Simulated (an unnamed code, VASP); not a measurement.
**One calculation of TiNi, two programs**

```
Ti Ni
1.0
     3.01765    0.00000    0.00000
     0.00000    3.01765    0.00000
     0.00000    0.00000    3.01765
Ti Ni
1 1
Direct
  0.50000 0.50000 0.50000
  0.00000 0.00000 0.00000
```

Change from the starting cell: volume scaled by 1.03, PAW files.

Alike in both runs: task electric field gradients; functional r2SCAN; k mesh 14 × 14 × 14; occupations fermi-dirac, width 0.05 eV; no spin polarisation.

```csv
,VASP,unnamed code
version,VASP 6.6.1,unnamed code
potentials or method,"VASP PAW PBE potentials, release 64 (Ti_sv, Ni)","PAW with the unnamed code's default frozen-core files, scalar-relativistic"
plane-wave cutoff (eV),520,500
valence electrons in the cell,22,30
```

The unnamed code gave:

| Quantity | Value |
| --- | --- |
| pressure (GPa) | -4.7 |

Question: Which values does VASP return?

Answer: Pressure (GPa): -4.2.

VASP's potentials were made for PBE, not for r2SCAN. The functional is the same, so the differences come from potentials, cutoffs and numerics. VASP's potentials hold 22 valence electrons a cell and the unnamed code's 30, so a difference there can come from the potentials and not from the codes.

Run times:

- unnamed code: 6.2 s of wall time on 1 thread (processor not recorded), started by `dft run input.yaml --threads 1 --pin off --max-ram 2048MiB --backend cpu --events-out ev --progress --plain --runs-dir out`.

Each time is that of a single run on a host shared with other jobs, which can slow it. A run may also have computed things that aren't shown. The unnamed code was a development build.
